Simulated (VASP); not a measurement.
# Co14NiW5 in VASP: notebook

Runs on Co14NiW5. Level: PBE. Tasks: single point.

All numbers are computed with VASP 6.6.1; they aren't measurements. Logs are shortened: lines on timing, memory, paths and dates and some standing lists are left out, and cuts for length are marked.

## 1. The cell of the first run

The cell holds a disordered packing, 20 atoms: a = 6.412 Å, b = 6.156 Å, c = 6.644 Å, α = 89.00°, β = 94.63°, γ = 91.19°.

## 2. Single point, PBE

The input, INCAR:

```
ALGO = Normal
EDIFF = 1E-6
ENCUT = 400
GGA = PE
GGA_COMPAT = F
ISIF = 2
ISMEAR = -1
ISYM = -1
LASPH = T
LCHARG = T
LELF = T
LREAL = Auto
LVHAR = T
LWAVE = F
NBANDS = 119
NELM = 120
PREC = Accurate
SIGMA = 0.112
```

The input, KPOINTS:

```
explicit points
1
Reciprocal
  0.25000000   0.25000000   0.25000000 1
```

The input, POSCAR:

```
Co14NiW5
1.0
    6.4067140000     -0.0639040000     -0.2633820000
   -0.0639040000      6.1558140000      0.0545630000
   -0.2633820000      0.0545630000      6.6380590000
Co W Ni
14 5 1
Direct
    0.7987406377      0.9262766068      0.4894565529
    0.4753239746      0.2433653983      0.6028989849
    0.2271714094      0.5115803184      0.8452408307
    0.2954829144      0.3985603374      0.2050516926
    0.4347136221      0.5945252262      0.5040637125
    0.5441661580      0.0903028218      0.1873067682
    0.2672635042      0.8195283704      0.1383719955
    0.8676529859      0.1934530998      0.7808624174
    0.9548102459      0.5308734675      0.1080378742
    0.6119377479      0.3640621718      0.9590978423
    0.2884123224      0.9542720439      0.4833035785
    0.6634145417      0.6876845129      0.2330130417
    0.7770945682      0.5660233770      0.7223177420
    0.2780031354      0.1298385157      0.9237168038
    0.0438487464      0.6240143228      0.4329125241
    0.0831364336      0.8544274967      0.7656104763
    0.6066711845      0.9086359202      0.8246246935
    0.9215357357      0.0029133309      0.1300496071
    0.6941531435      0.3556187298      0.3801368470
    0.0752308633      0.2366308555      0.5104561689
```

Potentials or basis: VASP PAW PBE potentials, release 64 (Co, W_sv, Ni).

Started as:

```
$ cat potpaw_PBE.64/Co/POTCAR potpaw_PBE.64/W_sv/POTCAR potpaw_PBE.64/Ni/POTCAR > POTCAR
$ mpirun -np 1 vasp_std > vasp.out
```

OUTCAR:

```text
EDIFF = 1E-6
   ENCUT = 400
   GGA = PE
   ISIF = 2
   ISMEAR = -1
   ISYM = -1
   LASPH = T
   LREAL = Auto
   NELM = 120
   PREC = Accurate

 ion  position               nearest neighbor table
   1  0.799  0.926  0.489-  12 2.37  15 2.51  16 2.52   8 2.57  20 2.58  18 2.61  17 2.63   6 2.68
                            13 2.69  19 2.81   2 3.03   5 3.08
   2  0.475  0.243  0.603-  19 2.21  11 2.25   5 2.26  10 2.57  20 2.59  17 2.63  14 2.64   8 2.71
                            13 2.82   3 2.91   4 2.95   6 3.00   1 3.03
   3  0.227  0.512  0.845-  16 2.36  14 2.42   4 2.49   9 2.57  10 2.69   7 2.74   5 2.75   2 2.91
                            20 2.91  13 2.96  15 2.97   8 3.00
   4  0.295  0.399  0.205-   9 2.38   5 2.44   3 2.49  14 2.51   6 2.51   7 2.63  15 2.72  10 2.72
                            20 2.73  19 2.74  12 2.92   2 2.95
   5  0.435  0.595  0.504-   2 2.26  11 2.42   4 2.44  19 2.44  12 2.47  15 2.52  13 2.54   3 2.75
                             7 2.91  17 3.03   1 3.08
   6  0.544  0.090  0.187-  19 2.25  10 2.31  14 2.36   7 2.42   4 2.51  18 2.55  12 2.61   1 2.68
                            17 2.74  11 2.77   2 3.00
   7  0.267  0.820  0.138-  14 2.37   6 2.42  11 2.44  18 2.50   4 2.63   9 2.65  16 2.66  12 2.70
                             3 2.74  15 2.76   5 2.91  17 3.17
   8  0.868  0.193  0.781-  20 2.33  10 2.37  13 2.40  17 2.43  16 2.53   1 2.57  18 2.58   2 2.71
                            14 2.76  19 2.97   3 3.00   9 3.04
   9  0.955  0.531  0.108-  15 2.27  12 2.34   4 2.38  10 2.54   3 2.57   7 2.65  13 2.73  19 2.75
                            18 2.93   8 3.04  16 3.15  18 3.25
  10  0.612  0.364  0.959-  13 2.30   6 2.31   8 2.37   9 2.54  14 2.55   2 2.57   3 2.69  12 2.72
                             4 2.72  19 2.80  17 2.96  18 3.15
  11  0.288  0.954  0.483-   2 2.25  20 2.25   5 2.42  16 2.44   7 2.44  15 2.55   6 2.77  17 2.94
                            18 3.20
  12  0.663  0.688  0.233-  19 2.26   9 2.34   1 2.37   5 2.47   6 2.61  18 2.64   7 2.70  15 2.71
                            10 2.72   4 2.92  17 3.01
  13  0.777  0.566  0.722-  10 2.30   8 2.40  17 2.52   5 2.54  16 2.62  19 2.65  15 2.69   1 2.69
                             9 2.73   2 2.82   3 2.96
  14  0.278  0.130  0.924-  16 2.30   6 2.36   7 2.37   3 2.42   4 2.51  10 2.55   2 2.64  17 2.67
                             8 2.76  18 2.85  20 3.01
  15  0.044  0.624  0.433-   9 2.27  20 2.44   1 2.51   5 2.52  11 2.55  16 2.64  13 2.69  12 2.71
                             4 2.72  19 2.76   7 2.76   3 2.97  18 3.12
  16  0.083  0.854  0.766-  14 2.30   3 2.36  11 2.44   1 2.52   8 2.53  13 2.62  15 2.64   7 2.66
                            20 2.87  18 2.88  17 3.14   9 3.15  17 3.36
  17  0.607  0.909  0.825-   8 2.43  13 2.52   2 2.63   1 2.63  14 2.67   6 2.74  18 2.80  11 2.94
                            10 2.96  12 3.01   5 3.03  16 3.14   7 3.17  16 3.36
  18  0.922  0.003  0.130-   7 2.50   6 2.55   8 2.58   1 2.61  12 2.64  17 2.80  14 2.85  16 2.88
                             9 2.93  20 3.02  15 3.12  10 3.15  11 3.20  19 3.20   9 3.25
  19  0.694  0.356  0.380-   2 2.21   6 2.25  12 2.26   5 2.44  20 2.64  13 2.65   4 2.74   9 2.75
                            15 2.76  10 2.80   1 2.81   8 2.97  18 3.20
  20  0.075  0.237  0.510-  11 2.25   8 2.33  15 2.44   1 2.58   2 2.59  19 2.64   4 2.73  16 2.87
                             3 2.91  14 3.01  18 3.02

IMPORTANT INFORMATION: All symmetrisations will be switched off!
NOSYMM: (Re-)initialisation of all symmetry stuff for point group C_1.

----------------------------------------------------------------------------------------

                                     Primitive cell

  volume of cell :     261.3240

  direct lattice vectors                    reciprocal lattice vectors
     6.406714000 -0.063904000 -0.263382000     0.156356410  0.001568274  0.006190950
    -0.063904000  6.155814000  0.054563000     0.001568274  0.162475619 -0.001273279
    -0.263382000  0.054563000  6.638059000     0.006190950 -0.001273279  0.150902554

  length of vectors
     6.412444002  6.156387483  6.643506189     0.156486787  0.162488177  0.151034864

  position of ions in fractional coordinates (direct lattice)
     0.798740638  0.926276607  0.489456553
     0.475323975  0.243365398  0.602898985
     0.227171409  0.511580318  0.845240831
     0.295482914  0.398560337  0.205051693
     0.434713622  0.594525226  0.504063712
     0.544166158  0.090302822  0.187306768
[... 12 lines left out ...]
     0.694153144  0.355618730  0.380136847
     0.075230863  0.236630856  0.510456169

  ion indices of the primitive-cell ions
   primitive index   ion index
                 1           1
                 2           2
                 3           3
                 4           4
                 5           5
                 6           6
[... 12 lines left out ...]
                19          19
                20          20

----------------------------------------------------------------------------------------

 KPOINTS: explicit points

Read explicit list of k-points.

 Found      1 k-points:

 Following reciprocal coordinates:
            Coordinates               Weight
  0.250000  0.250000  0.250000      1.000000
   k-points           NKPTS =      1   k-points in BZ     NKDIM =      1   number of bands    NBANDS=    119
   number of dos      NEDOS =    301   number of ions     NIONS =     20
   total plane-waves  NPLWV =  80640
   dimension x,y,z NGX =    42 NGY =   40 NGZ =   48
   dimension x,y,z NGXF=    84 NGYF=   80 NGZF=   96
   ions per type =              14   5   1
   NGX,Y,Z   is equivalent  to a cutoff of  10.89, 10.80, 12.01 a.u.
   NGXF,Y,Z  is equivalent  to a cutoff of  21.78, 21.60, 24.02 a.u.
 SYSTEM =  unknown system
   PREC   = accura    normal or accurate (medium, high low for compatibility)
   ISTART =      0    job   : 0-new  1-cont  2-samecut
   ICHARG =      2    charge: 1-file 2-atom 10-const
   ISPIN  =      1    spin polarized calculation?
   LNONCOLLINEAR =      F non collinear calculations
   LSORBIT =      F    spin-orbit coupling
   LASPH  =      T    aspherical Exc in radial PAW
   ENCUT  =  400.0 eV  29.40 Ry    5.42 a.u.  10.46 10.04 10.83*2*pi/ulx,y,z
   NELM   =    120;   NELMIN=  2; NELMDL= -5     # of ELM steps
   EDIFF  = 0.1E-05   stopping-criterion for ELM
   LREAL  =      T    real-space projection
   EDIFFG = 0.1E-04   stopping-criterion for IOM
   NSW    =      0    number of steps for IOM
   IBRION =     -1    ionic relax: 0-MD 1-quasi-New 2-CG
   NFREE  =      0    steps in history (QN), initial steepest desc. (CG)
   ISIF   =      2    stress and relaxation
   ISYM   =     -1    0-nonsym 1-usesym 2-fastsym
   POTIM  = 0.5000    time-step for ionic-motion
   TEBEG  =    0.0;   TEEND  =   0.0 temperature during run
   PSTRESS=    0.0 pullay stress
   NELECT =     206.0000    total number of electrons
   NUPDOWN=      -1.0000    fix difference up-down
   EMIN   =  10.00;   EMAX   =-10.00  energy-range for DOS
   EFERMI =   0.00;   METHOD = LEGACY
   ISMEAR =    -1;   SIGMA  =   0.11  broadening in eV -4-tet -1-fermi 0-gaus
   EFERMI_NEDOS =   21; number of points for ismear=-14 and -15
   IALGO  =     38    algorithm
   IMIX   =      4    mixing-type and parameters
     AMIX     =   0.40;   BMIX     =  1.00
     AMIX_MAG =   1.60;   BMIX_MAG =  1.00
  volume/ion in A,a.u.               =      13.07        88.18
  Fermi-wavevector in a.u.,A,eV,Ry     =   1.512298  2.857830 31.117155  2.287046
  Thomas-Fermi vector in A             =   2.622241
   LORBIT       =      0    0 simple, 1 ext, 2 COOP (PROOUT), +10 PAW based schemes
   GGA     = PE    functional components
   LHFCALC =     F    Hartree Fock is set to
   AEXX    =    0.0000 exact exchange contribution
   IVDW    =     0    specifies the selected vdW correction
   LEPSILON=     F    determine dielectric tensor
   LRPA    =     F    only Hartree local field effects (RPA)
 non-spin polarized calculation
  energy-cutoff  :      400.00
  volume of cell :      261.32
 maximum number of plane-waves:      4761
 NGX is ok and might be reduce to    42
   NGX = 21   NGY = 21   NGZ = 21

 number of electron     206.0000010 magnetization

 Free energy of the ion-electron system (eV)
  ---------------------------------------------------
  ext. energy  EPLUGINS =         0.00000000
  ---------------------------------------------------
  free energy    TOTEN  =      -160.53145816 eV

  energy without entropy =     -159.07086274  energy(sigma->0) =     -159.80116045

 E-fermi :   9.4495     XC(G=0): -12.9603

 val. band max:        9.4135551124   @ k =   0.2500   0.2500   0.2500
 cond. band min:       9.4506470210   @ k =   0.2500   0.2500   0.2500
 fundamental gap:      0.0370919086
 Fermi energy:         9.4495222909

 k-point     1 :       0.2500    0.2500    0.2500
  band No.  band energies     occupation
      1     -64.9777      2.00000
      2     -64.9494      2.00000
      3     -64.6974      2.00000
      4     -64.6142      2.00000
      5     -64.5754      2.00000
      6     -29.3035      2.00000
[... 107 lines left out ...]
    114      10.2577      0.00147
    115      10.3784      0.00050
 [bands above 115 left out]

------------------------ aborting loop because EDIFF is reached ----------------------------------------

  FORCE on cell =-STRESS in cart. coord.  units (eV):
  Direction    XX          YY          ZZ          XY          YZ          ZX
  --------------------------------------------------------------------------------------
  -------------------------------------------------------------------------------------
  Total      -19.1009919     -2.2980783    -13.3146282      0.7298926      3.3243436     -2.1876821
  in kB     -117.1081819    -14.0895183    -81.6319862      4.4749718     20.3815506    -13.4126789
  external PRESSURE =     -70.9432288 kB  Pullay stress =       0.0000000 kB

 VOLUME and BASIS-vectors are now :
 -----------------------------------------------------------------------------
  energy-cutoff  :      400.00
  volume of cell :      261.32
      direct lattice vectors                 reciprocal lattice vectors
     6.406714000 -0.063904000 -0.263382000     0.156356410  0.001568274  0.006190950
    -0.063904000  6.155814000  0.054563000     0.001568274  0.162475619 -0.001273279
    -0.263382000  0.054563000  6.638059000     0.006190950 -0.001273279  0.150902554

 POSITION                                       TOTAL-FORCE (eV/Angst)
 -----------------------------------------------------------------------------------
      4.92920      5.67765      3.08921        -0.710071      0.283200      0.519117
      2.87092      1.50063      3.89017        -1.243968     -0.911414      1.908117
      1.20011      3.18079      5.57884         0.391797     -0.426141     -0.384341
      1.81360      2.44577      1.30507         0.686705     -0.301185      0.257868
      2.61433      3.65951      3.26395         0.039447      1.811180      0.945850
      3.43121      0.53133      1.10496        -0.679724     -2.690419     -0.171249
[... 12 lines left out ...]
      4.32439      2.16550      2.35995         2.562291     -0.552456     -0.348413
      0.33242      1.47970      3.38154         0.022315      0.244563     -0.193449
 -----------------------------------------------------------------------------------
    total drift:                                0.004849      0.006929      0.002600

  FREE ENERGIE OF THE ION-ELECTRON SYSTEM (eV)
  ---------------------------------------------------
  free  energy   TOTEN  =      -160.5314581622 eV

  energy  without entropy=     -159.0708627410  energy(sigma->0) =     -159.80116045
```

It took 2.8 min on 1 thread of AMD EPYC 7R43 (Zen 3), shared host; peak memory 0.25 GiB.

Results:

```
Free energy   : -160.5315 eV
Pressure      : -7.1 GPa
Largest force : 2.780 eV/Å
```

Forces on the atoms (eV/Å):
```
Co  -0.710  0.283  0.519
Co  -1.244 -0.911  1.908
Co   0.392 -0.426 -0.384
Co   0.687 -0.301  0.258
Co   0.039  1.811  0.946
Co  -0.680 -2.690 -0.171
Co  -0.213 -1.657  0.188
Co  -0.283  0.460  0.758
Co   0.214 -0.346 -2.635
Co  -0.919  0.146  0.655
Co   0.975 -0.365 -0.238
Co  -1.073  1.955 -1.595
Co   0.410  0.943 -0.926
Co   0.250  1.351 -0.494
W    0.654  0.461 -0.150
W   -0.354 -0.718  0.722
W   -1.069 -0.250  0.881
W    0.340  0.562  0.301
W    2.562 -0.552 -0.348
Ni   0.022  0.245 -0.193
```

Stress tensor (GPa, compression positive):
```
-11.71   0.45  -1.34
  0.45  -1.41   2.04
 -1.34   2.04  -8.16
```

Levels at points of the mesh, in eV from the Fermi level:
| k point | band 101 | band 102 | band 103 | band 104 | band 105 | band 106 |
| --- | --- | --- | --- | --- | --- | --- |
| (0.25, 0.25, 0.25) | -0.13 | -0.07 | -0.04 | 0.00 | 0.09 | 0.11 |

Caveat: the atoms stand as in a frame of molecular dynamics; spin-orbit coupling is left out, which moves the levels of the heavy elements; the run has no spin polarisation.

## 3. Single point, PBE

The input, INCAR:

```
  PREC = Accurate
  ENCUT = 400
  EDIFF = 1E-6
  ISMEAR = -1
  SIGMA = 0.112
  LREAL = Auto
  LASPH = T
  NELM = 120
  ALGO = Normal
  ISIF = 2
  LWAVE = F
  LCHARG = F
  GGA = PE
  NBANDS = 119
  ISYM = -1
  GGA_COMPAT = F
```

KPOINTS is that of step 2.

The input, POSCAR:

```
Co14NiW5
1.0
    6.4067140000     -0.0639040000     -0.2633820000
   -0.0639040000      6.1558140000      0.0545630000
   -0.2633820000      0.0545630000      6.6380590000
Co W Ni
14 5 1
Direct
    0.7504373174      0.9008190072      0.4825740919
    0.4092459716      0.2506437443      0.6736100339
    0.2423950904      0.4798658419      0.8561506585
    0.3250129072      0.3492358469      0.2778936123
    0.4320692939      0.6099878630      0.5254866682
    0.5512353877      0.0469532908      0.1775822671
    0.2671240353      0.7370102785      0.1202299002
    0.8775391982      0.2058382786      0.8336438220
    0.9449187342      0.5315747939      0.0896125314
    0.5820101630      0.3924641278      0.9871085781
    0.3379953674      0.9656604842      0.4871786411
    0.6298872355      0.6822222864      0.1782492239
    0.7678935883      0.5635523858      0.7043015496
    0.2693110926      0.1317293154      0.9750177194
    0.0513532101      0.6106444063      0.4393873149
    0.0618566263      0.8692262716      0.7696907076
    0.5498447425      0.8929984944      0.7978784960
    0.9377919834     -0.0339315363      0.1382417563
    0.7091885750      0.3443166146      0.3884857844
    0.0670153730      0.1876657803      0.4575245618
```

Potentials or basis: VASP PAW PBE potentials, release 64 (Co, W_sv, Ni).

Started as:

```
$ cat potpaw_PBE.64/Co/POTCAR potpaw_PBE.64/W_sv/POTCAR potpaw_PBE.64/Ni/POTCAR > POTCAR
$ mpirun -np 1 vasp_std > vasp.out
```

Wall time 2.7 min (1 thread of AMD EPYC 7R43 (Zen 3), shared host); peak memory 0.25 GiB.

The run converged. Its results:

```yaml
Free_energy: -161.4710 eV
Pressure: -11.6 GPa
Largest_force: 2.556 eV/Å
```

Forces in eV/Å, atoms in the order of the input:
```
Co   0.046  0.143  0.131
Co   1.148  0.990 -0.686
Co  -1.613  1.903 -0.556
Co   0.023  0.150 -0.738
Co   0.892 -0.093 -0.104
Co   0.370 -0.262  0.034
Co   0.187  0.493  0.578
Co  -0.458 -0.216 -0.671
Co   0.517 -0.813 -1.067
Co   0.209 -1.379 -0.041
Co   0.397 -1.336 -1.535
Co   0.260  0.910  0.932
Co   0.609 -0.017  0.846
Co  -0.621 -0.084 -0.180
W   -0.068  0.971 -0.116
W    0.124 -1.072 -0.478
W    0.588 -0.278  1.801
W   -0.458  0.317  0.877
W   -0.706 -0.450  0.091
Ni  -1.447  0.122  0.882
```

Stress tensor (GPa, compression positive):
```
-13.02  -3.74   2.82
 -3.74  -9.00   5.66
  2.82   5.66 -12.69
```

Levels at points of the mesh, in eV from the Fermi level:
```tsv
k point	band 101	band 102	band 103	band 104	band 105	band 106
(0.25, 0.25, 0.25)	-0.13	-0.08	-0.05	0.00	0.10	0.13
```

Caveat: the atoms stand as in a frame of molecular dynamics; spin-orbit coupling is left out, which moves the levels of the heavy elements; the run has no spin polarisation. Spin polarisation is off, so any magnetic state and its effect on volume and gap are missing.

[end of part 1 of 2]
